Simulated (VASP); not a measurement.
# MgO (P-6m2) in VASP: settings compared, part 2 of 2

VASP 6.6.1. The steps go on from the part before.

## (3) Single point, PBE-based screened hybrid with 25 % exact exchange

POSCAR reads:

```
MgO
1.0
    2.9007408710      0.0000000000      0.0000000000
   -1.4503704355      2.5121152841      0.0000000000
    0.0000000000      0.0000000000      2.6456524970
Mg O
1 1
Direct
    0.0000000000      0.0000000000      0.0000000000
    0.3333333333      0.6666666667      0.5000000000
```

INCAR.step1 reads:

```
SYSTEM = MgO
PREC = Accurate
ENCUT = 520
EDIFF = 1E-5
ISMEAR = -1
SIGMA = 0.05
LREAL = .FALSE.
LASPH = .TRUE.
NELM = 100
ALGO = Normal
ISIF = 2
LWAVE = .TRUE.
LCHARG = .FALSE.
NBANDS = 11
GGA = PE
```

INCAR.step2 reads:

```
SYSTEM = MgO
PREC = Accurate
ENCUT = 520
EDIFF = 1E-6
ISMEAR = -1
SIGMA = 0.05
LREAL = .FALSE.
LASPH = .TRUE.
NELM = 100
ALGO = Normal
ISIF = 2
LWAVE = .FALSE.
LCHARG = .FALSE.
GGA = PE
LHFCALC = .TRUE.
AEXX = 0.25
HFSCREEN = 0.3
PRECFOCK = Normal
NBANDS = 11
ISTART = 1
```

KPOINTS reads:

```
Automatic mesh
0
G
  5 5 5
  0 0 0
```

Potentials or basis: VASP PAW PBE potentials, release 64 (Mg, O).

The run is started by

```
cat potpaw_PBE.64/Mg/POTCAR potpaw_PBE.64/O/POTCAR > POTCAR
cp INCAR.step1 INCAR
mpirun -np 1 vasp_std > vasp.out
cp INCAR.step2 INCAR
mpirun -np 1 vasp_std > vasp.out
```

OUTCAR:

```text
SYSTEM = MgO
   PREC = Accurate
   ENCUT = 520
   EDIFF = 1E-6
   ISMEAR = -1
   LREAL = .FALSE.
   LASPH = .TRUE.
   NELM = 100
   ISIF = 2
   GGA = PE
   LHFCALC = .TRUE.
   AEXX = 0.25
   HFSCREEN = 0.3
   PRECFOCK = Normal
   ISTART = 1

 ion  position               nearest neighbor table
   1  0.000  0.000  0.000-   2 2.13   2 2.13   2 2.13   2 2.13   2 2.13   2 2.13
   2  0.333  0.667  0.500-   1 2.13   1 2.13   1 2.13   1 2.13   1 2.13   1 2.13

  LATTYP: Found a hexagonal cell.
 ALAT       =     2.9007408710
 C/A-ratio  =     0.9120609578

  Lattice vectors:

 A1 = (   2.9007408710,   0.0000000000,   0.0000000000)
 A2 = (  -1.4503704355,   2.5121152841,   0.0000000000)
 A3 = (   0.0000000000,   0.0000000000,   2.6456524970)

Analysis of symmetry for initial positions (statically):
=====================================================================
 Subroutine PRICEL returns:
 Original cell was already a primitive cell.

 Routine SETGRP: Setting up the symmetry group for a
 hexagonal supercell.

[... 169 lines left out ...]
 Fermi energy:         3.7598799504

 k-point     1 :       0.0000    0.0000    0.0000
  band No.  band energies     occupation
      1     -16.6112      2.00000
      2       1.9032      2.00000
      3       1.9032      2.00000
      4       2.1244      2.00000
      5       7.2056      0.00000
      6      16.1202      0.00000
      7      20.1067      0.00000
      8      20.1067      0.00000
      9      24.5489      0.00000
     10      26.0815      0.00000
     11      27.7235      0.00000
[... 183 lines left out ...]
 k-point    15 :       0.4000    0.2000    0.4000
  band No.  band energies     occupation
      1     -14.6188      2.00000
      2      -1.1065      2.00000
      3      -0.9633      2.00000
      4       0.6023      2.00000
      5      10.5376      0.00000
      6      15.8476      0.00000
      7      17.7950      0.00000
      8      19.5904      0.00000
      9      21.3340      0.00000
     10      26.5816      0.00000
     11      28.8876      0.00000

------------------------ aborting loop because EDIFF is reached ----------------------------------------

  FORCE on cell =-STRESS in cart. coord.  units (eV):
  Direction    XX          YY          ZZ          XY          YZ          ZX
  --------------------------------------------------------------------------------------
  -------------------------------------------------------------------------------------
  Total       -0.0345862     -0.0345862     -0.0397847      0.0000000     -0.0000000     -0.0000000
  in kB       -2.8743006     -2.8743006     -3.3063271      0.0000000     -0.0000000     -0.0000000
  external PRESSURE =      -3.0183094 kB  Pullay stress =       0.0000000 kB

 VOLUME and BASIS-vectors are now :
 -----------------------------------------------------------------------------
  energy-cutoff  :      520.00
  volume of cell :       19.28
      direct lattice vectors                 reciprocal lattice vectors
     2.900740871  0.000000000  0.000000000     0.344739515  0.199035452  0.000000000
    -1.450370435  2.512115284  0.000000000     0.000000000  0.398070903  0.000000000
     0.000000000  0.000000000  2.645652497     0.000000000  0.000000000  0.377978590

 POSITION                                       TOTAL-FORCE (eV/Angst)
 -----------------------------------------------------------------------------------
      0.00000      0.00000      0.00000        -0.000000      0.000000      0.000000
     -0.00000      1.67474      1.32283         0.000000      0.000000      0.000000
 -----------------------------------------------------------------------------------
    total drift:                               -0.000001      0.000001     -0.000000

  FREE ENERGIE OF THE ION-ELECTRON SYSTEM (eV)
  ---------------------------------------------------
  free  energy   TOTEN  =       -13.2325890355 eV

  energy  without entropy=      -13.2325890355  energy(sigma->0) =      -13.23258904
```

OSZICAR.step1:

```text
N       E                     dE             d eps       ncg     rms          rms(c)
DAV:   1     0.125780672399E+02    0.12578E+02   -0.45322E+03   394   0.636E+02
DAV:   2    -0.124798418523E+02   -0.25058E+02   -0.24528E+02   372   0.136E+02
DAV:   3    -0.129791155793E+02   -0.49927E+00   -0.49903E+00   400   0.160E+01
DAV:   4    -0.129803584041E+02   -0.12428E-02   -0.12428E-02   389   0.911E-01
DAV:   5    -0.129803624945E+02   -0.40904E-05   -0.40904E-05   389   0.516E-02    0.741E+00
DAV:   6    -0.112616204650E+02    0.17187E+01   -0.94616E+00   333   0.168E+01    0.233E+00
DAV:   7    -0.112316133809E+02    0.30007E-01   -0.64683E-02   351   0.227E+00    0.138E+00
DAV:   8    -0.112152576398E+02    0.16356E-01   -0.33846E-02   342   0.200E+00    0.252E-01
DAV:   9    -0.112149746879E+02    0.28295E-03   -0.28814E-04   404   0.122E-01    0.180E-01
DAV:  10    -0.112149216932E+02    0.52995E-04   -0.68029E-04   336   0.199E-01    0.107E-02
DAV:  11    -0.112149221370E+02   -0.44379E-06   -0.10433E-05   259   0.231E-02
   1 F= -.11214922E+02 E0= -.11214922E+02  d E =-.790155E-10
```

Wall time 2.8 min (1 thread of AMD EPYC 7R13 (Zen 3), shared host); peak memory 0.21 GiB.

What came out:

| Property | Result |
| --- | --- |
| Free energy | -13.2326 eV |
| Pressure | -0.3 GPa |
| Band gap on the k mesh | 4.66 eV (least direct gap 5.08 eV) |

Caveat: the k points lie up to 0.50 Å⁻¹ apart; the PAW data sets were made with another functional, which shifts forces and pressure a little.

## (4) Single point, B3LYP

This run uses another cell than the first one, of 10.02 Å³/atom.

POSCAR reads:

```
MgO
1.0
    2.9380209034      0.0000000000      0.0000000000
   -1.4690104517      2.5444007392      0.0000000000
    0.0000000000      0.0000000000      2.6796800000
Mg O
1 1
Direct
    0.0000000000      0.0000000000      0.0000000000
    0.3333333333      0.6666666667      0.5000000000
```

INCAR.step1 reads:

```
SYSTEM = MgO
PREC = Accurate
ENCUT = 520
EDIFF = 1E-5
ISMEAR = -1
SIGMA = 0.05
LREAL = .False.
LASPH = .True.
NELM = 80
ALGO = Normal
ISIF = 2
LWAVE = .True.
LCHARG = .False.
NBANDS = 11
GGA = PE
```

INCAR.step2 reads:

```
SYSTEM = MgO
PREC = Accurate
ENCUT = 520
EDIFF = 1E-6
ISMEAR = -1
SIGMA = 0.05
LREAL = .False.
LASPH = .True.
NELM = 80
ALGO = Normal
ISIF = 2
LWAVE = .False.
LCHARG = .False.
GGA = B3
LHFCALC = .True.
AEXX = 0.2
AGGAX = 0.72
AGGAC = 0.81
ALDAC = 0.19
PRECFOCK = Normal
NBANDS = 11
ISTART = 1
```

KPOINTS reads:

```
Automatic mesh
0
Gamma
  5 5 5
  0 0 0
```

The run is started by

```
cat potpaw_PBE.64/Mg/POTCAR potpaw_PBE.64/O/POTCAR > POTCAR
cp INCAR.step1 INCAR
mpirun -np 1 vasp_std > vasp.out
cp INCAR.step2 INCAR
mpirun -np 1 vasp_std > vasp.out
```

Run time: 2.4 min. Hardware: 1 thread of AMD EPYC 7R13 (Zen 3), shared host; peak memory 0.11 GiB.

Results (log left out):

```yaml
Free_energy: -13.0873 eV
Pressure: -3.7 GPa
Band_gap_on_the_k_mesh: 5.16 eV (least direct gap 5.56 eV)
```

Stress tensor (GPa, compression positive):
```
-3.05  0.00  0.00
 0.00 -3.05  0.00
 0.00  0.00 -4.97
```

Levels at points of the mesh, in eV from the valence-band top:
```csv
k point,band 1,band 2,band 3,band 4,band 5,band 6,band 7,band 8
"(0.00, 0.00, 0.00)",-18.55,-0.60,-0.60,-0.40,5.16,14.26,17.84,17.84
```

Caveat: the k points lie up to 0.49 Å⁻¹ apart; the PAW data sets were made with another functional, which shifts forces and pressure a little.

## (5) Single point, HSE06

This run uses another cell than the first one, of 10.02 Å³/atom.

POSCAR is that of step 4.

INCAR.step1 reads:

```
SYSTEM = MgO
ALGO = Normal
EDIFF = 1E-5
ENCUT = 520
GGA = PE
ISIF = 2
ISMEAR = -1
LASPH = .TRUE.
LCHARG = .FALSE.
LREAL = .FALSE.
LWAVE = .TRUE.
NBANDS = 11
NELM = 100
PREC = Accurate
SIGMA = 0.05
```

INCAR.step2 reads:

```
SYSTEM = MgO
ALGO = Normal
EDIFF = 1E-6
ENCUT = 520
GGA = PE
HFSCREEN = 0.2079
ISIF = 2
ISMEAR = -1
ISTART = 1
LASPH = .TRUE.
LCHARG = .FALSE.
LHFCALC = .TRUE.
LREAL = .FALSE.
LWAVE = .FALSE.
NBANDS = 11
NELM = 100
PREC = Accurate
PRECFOCK = Normal
SIGMA = 0.05
```

KPOINTS reads:

```
k-points
0
G
  5 5 5
  0 0 0
```

The run is started by

```
cat potpaw_PBE.64/Mg/POTCAR potpaw_PBE.64/O/POTCAR > POTCAR
cp INCAR.step1 INCAR
mpirun -np 1 vasp_std > vasp.out
cp INCAR.step2 INCAR
mpirun -np 1 vasp_std > vasp.out
```

Wall time 2.6 min (1 thread of AMD EPYC 7R13 (Zen 3), shared host); peak memory 0.21 GiB.

It converged, with:

```yaml
Free_energy: -13.4595 eV
Pressure: -6.0 GPa
Band_gap_on_the_k_mesh: 4.57 eV (least direct gap 4.99 eV)
```

Stress tensor (GPa, compression positive):
```
-5.55  0.00  0.00
 0.00 -5.55  0.00
 0.00  0.00 -6.99
```

Levels at points of the mesh, in eV from the valence-band top:
```csv
k point,band 2,band 3,band 4,band 5,band 6,band 7
"(0.00, 0.00, 0.00)",-0.61,-0.61,-0.41,4.57,13.69,17.49
```

Caveat: the k points lie up to 0.49 Å⁻¹ apart; the PAW data sets were made with another functional, which shifts forces and pressure a little. A k mesh can miss the band edges.

## (6) Single point, PBE-based screened hybrid with 25 % exact exchange

This run uses another cell than the first one, of 10.02 Å³/atom.

POSCAR is that of step 5.

INCAR.step1 reads:

```
SYSTEM = MgO
ALGO     = Normal         ! electronic algorithm
EDIFF    = 1E-5           ! SCF threshold, eV
ENCUT    = 520            ! plane-wave cutoff, eV
GGA      = PE             ! functional
ISIF     = 2              ! what is computed and relaxed
ISMEAR   = -1             ! smearing method
LASPH    = .TRUE.         ! aspherical terms in the spheres
LCHARG   = .FALSE.        ! write CHGCAR
LREAL    = .FALSE.        ! projectors in reciprocal space
LWAVE    = .TRUE.         ! write WAVECAR
NBANDS   = 11             ! bands
NELM     = 60             ! most SCF steps
PREC     = Accurate       ! precision mode
SIGMA    = 0.05           ! smearing width, eV
```

INCAR.step2 reads:

```
SYSTEM = MgO
AEXX     = 0.25           ! exact-exchange fraction
ALGO     = Normal         ! electronic algorithm
EDIFF    = 1E-6           ! SCF threshold, eV
ENCUT    = 520            ! plane-wave cutoff, eV
GGA      = PE             ! functional
HFSCREEN = 0.3            ! screening, 1/A
ISIF     = 2              ! what is computed and relaxed
ISMEAR   = -1             ! smearing method
ISTART   = 1            
LASPH    = .TRUE.         ! aspherical terms in the spheres
LCHARG   = .FALSE.        ! write CHGCAR
LHFCALC  = .TRUE.         ! exact exchange
LREAL    = .FALSE.        ! projectors in reciprocal space
LWAVE    = .FALSE.        ! write WAVECAR
NBANDS   = 11             ! bands
NELM     = 60             ! most SCF steps
PREC     = Accurate       ! precision mode
PRECFOCK = Normal       
SIGMA    = 0.05           ! smearing width, eV
```

KPOINTS is that of step 5.

Potentials or basis: VASP PAW PBE potentials, release 64 (Mg, O).

The run is started by

```
cat potpaw_PBE.64/Mg/POTCAR potpaw_PBE.64/O/POTCAR > POTCAR
cp INCAR.step1 INCAR
mpirun -np 1 vasp_std > vasp.out
cp INCAR.step2 INCAR
mpirun -np 1 vasp_std > vasp.out
```

OUTCAR:

```text
SYSTEM = MgO
   AEXX = 0.25
   EDIFF = 1E-6
   ENCUT = 520
   GGA = PE
   HFSCREEN = 0.3
   ISIF = 2
   ISMEAR = -1
   ISTART = 1
   LASPH = .TRUE.
   LHFCALC = .TRUE.
   LREAL = .FALSE.
   NELM = 60
   PREC = Accurate
   PRECFOCK = Normal

 ion  position               nearest neighbor table
   1  0.000  0.000  0.000-   2 2.16   2 2.16   2 2.16   2 2.16   2 2.16   2 2.16
   2  0.333  0.667  0.500-   1 2.16   1 2.16   1 2.16   1 2.16   1 2.16   1 2.16

  LATTYP: Found a hexagonal cell.
 ALAT       =     2.9380209034
 C/A-ratio  =     0.9120697531

  Lattice vectors:

 A1 = (   2.9380209034,   0.0000000000,   0.0000000000)
 A2 = (  -1.4690104517,   2.5444007392,   0.0000000000)
 A3 = (   0.0000000000,   0.0000000000,   2.6796800000)

Analysis of symmetry for initial positions (statically):
=====================================================================
 Subroutine PRICEL returns:
 Original cell was already a primitive cell.

 Routine SETGRP: Setting up the symmetry group for a
 hexagonal supercell.

[... 169 lines left out ...]
 Fermi energy:         3.3212977929

 k-point     1 :       0.0000    0.0000    0.0000
  band No.  band energies     occupation
      1     -16.6825      2.00000
      2       1.6534      2.00000
      3       1.6534      2.00000
      4       1.8557      2.00000
      5       6.6036      0.00000
      6      15.6888      0.00000
      7      19.4759      0.00000
      8      19.4759      0.00000
      9      23.8006      0.00000
     10      25.1531      0.00000
     11      26.8221      0.00000
[... 183 lines left out ...]
 k-point    15 :       0.4000    0.2000    0.4000
  band No.  band energies     occupation
      1     -14.8295      2.00000
      2      -1.2480      2.00000
      3      -1.1004      2.00000
      4       0.4111      2.00000
      5      10.1149      0.00000
      6      15.1314      0.00000
      7      17.1360      0.00000
      8      18.8995      0.00000
      9      20.4837      0.00000
     10      25.7442      0.00000
     11      27.9802      0.00000

------------------------ aborting loop because EDIFF is reached ----------------------------------------

  FORCE on cell =-STRESS in cart. coord.  units (eV):
  Direction    XX          YY          ZZ          XY          YZ          ZX
  --------------------------------------------------------------------------------------
  -------------------------------------------------------------------------------------
  Total       -0.6707326     -0.6707326     -0.8490988      0.0000000     -0.0000000     -0.0000000
  in kB      -53.6459128    -53.6459128    -67.9118335      0.0000000     -0.0000000     -0.0000000
  external PRESSURE =     -58.4012197 kB  Pullay stress =       0.0000000 kB

 VOLUME and BASIS-vectors are now :
 -----------------------------------------------------------------------------
  energy-cutoff  :      520.00
  volume of cell :       20.03
      direct lattice vectors                 reciprocal lattice vectors
     2.938020903  0.000000000  0.000000000     0.340365175  0.196509926  0.000000000
    -1.469010452  2.544400739  0.000000000     0.000000000  0.393019851  0.000000000
     0.000000000  0.000000000  2.679680000     0.000000000  0.000000000  0.373178887

 POSITION                                       TOTAL-FORCE (eV/Angst)
 -----------------------------------------------------------------------------------
      0.00000      0.00000      0.00000         0.000000     -0.000000      0.000000
     -0.00000      1.69627      1.33984         0.000000      0.000000      0.000000
 -----------------------------------------------------------------------------------
    total drift:                               -0.000001      0.000000      0.000000

  FREE ENERGIE OF THE ION-ELECTRON SYSTEM (eV)
  ---------------------------------------------------
  free  energy   TOTEN  =       -13.2185809607 eV

  energy  without entropy=      -13.2185809606  energy(sigma->0) =      -13.21858096
```

OUTCAR.step1:

```text
SYSTEM = MgO
   EDIFF = 1E-5
   ENCUT = 520
   GGA = PE
   ISIF = 2
   ISMEAR = -1
   LASPH = .TRUE.
[... 420 lines left out ...]
      0.00000      0.00000      0.00000         0.000000     -0.000000      0.000000
     -0.00000      1.69627      1.33984        -0.000000      0.000000      0.000000
 -----------------------------------------------------------------------------------
    total drift:                                0.000000     -0.000000     -0.000000

  FREE ENERGIE OF THE ION-ELECTRON SYSTEM (eV)
  ---------------------------------------------------
  free  energy   TOTEN  =       -11.2255743628 eV

  energy  without entropy=      -11.2255743627  energy(sigma->0) =      -11.22557436
```

OSZICAR.step1:

```text
N       E                     dE             d eps       ncg     rms          rms(c)
DAV:   1     0.155147294500E+02    0.15515E+02   -0.46154E+03   370   0.640E+02
DAV:   2    -0.122463767106E+02   -0.27761E+02   -0.26840E+02   372   0.137E+02
DAV:   3    -0.129826203868E+02   -0.73624E+00   -0.73585E+00   384   0.192E+01
DAV:   4    -0.129843439677E+02   -0.17236E-02   -0.17236E-02   383   0.111E+00
DAV:   5    -0.129843498921E+02   -0.59245E-05   -0.59244E-05   384   0.620E-02    0.738E+00
DAV:   6    -0.112760952218E+02    0.17083E+01   -0.97835E+00   333   0.168E+01    0.240E+00
DAV:   7    -0.112432850843E+02    0.32810E-01   -0.75778E-02   351   0.237E+00    0.139E+00
DAV:   8    -0.112259785224E+02    0.17307E-01   -0.37769E-02   345   0.208E+00    0.268E-01
DAV:   9    -0.112256702105E+02    0.30831E-03   -0.28107E-04   398   0.122E-01    0.195E-01
DAV:  10    -0.112255747419E+02    0.95469E-04   -0.76420E-04   345   0.214E-01    0.128E-02
DAV:  11    -0.112255743628E+02    0.37904E-06   -0.12987E-05   264   0.243E-02
   1 F= -.11225574E+02 E0= -.11225574E+02  d E =-.104339E-09
```

It took 2.6 min on 1 thread of AMD EPYC 7R13 (Zen 3), shared host; peak memory 0.22 GiB.

What came out:

- Free energy: -13.2186 eV
- Pressure: -5.8 GPa
- Band gap on the k mesh: 4.33 eV (least direct gap 4.75 eV)

Stress tensor (GPa, compression positive):
```
-5.36  0.00  0.00
 0.00 -5.36  0.00
 0.00  0.00 -6.79
```

Caveat: the k points lie up to 0.49 Å⁻¹ apart; the PAW data sets were made with another functional, which shifts forces and pressure a little.

## (7) Overview

```tsv
level	cell	share of exact exchange	screening parameter	gap on the mesh (eV)	pressure (GPa)
HSE06	a = 2.900, b = 2.900, c = 2.645 Å, angles 90.0, 90.0, 120.0°, 2 atoms	0.25	0.2079 1/Å	4.91	-0.3
PBE-based screened hybrid with 25 % exact exchange	a = 2.901, b = 2.901, c = 2.646 Å, angles 90.0, 90.0, 120.0°, 2 atoms	0.25	0.3 1/Å	4.66	-0.3
B3LYP	a = 2.938, b = 2.938, c = 2.680 Å, angles 90.0, 90.0, 120.0°, 2 atoms	0.2	-	5.16	-3.7
HSE06	a = 2.938, b = 2.938, c = 2.680 Å, angles 90.0, 90.0, 120.0°, 2 atoms	0.25	0.2079 1/Å	4.57	-6.0
PBE-based screened hybrid with 25 % exact exchange	a = 2.938, b = 2.938, c = 2.680 Å, angles 90.0, 90.0, 120.0°, 2 atoms	0.25	0.3 1/Å	4.33	-5.8
```

Alike in all rows: task single point; potentials or basis VASP PAW PBE potentials, release 64 (Mg, O); no spin polarisation; k mesh 5 × 5 × 5; cutoff (eV) 520; smearing fermi-dirac 0.05 eV.

Caveats: all runs use coarse meshes; the PAW data sets were made with another functional, which shifts forces and pressure a little.

Total energies depend on the potentials used, so only differences within one code and one set of settings carry meaning.
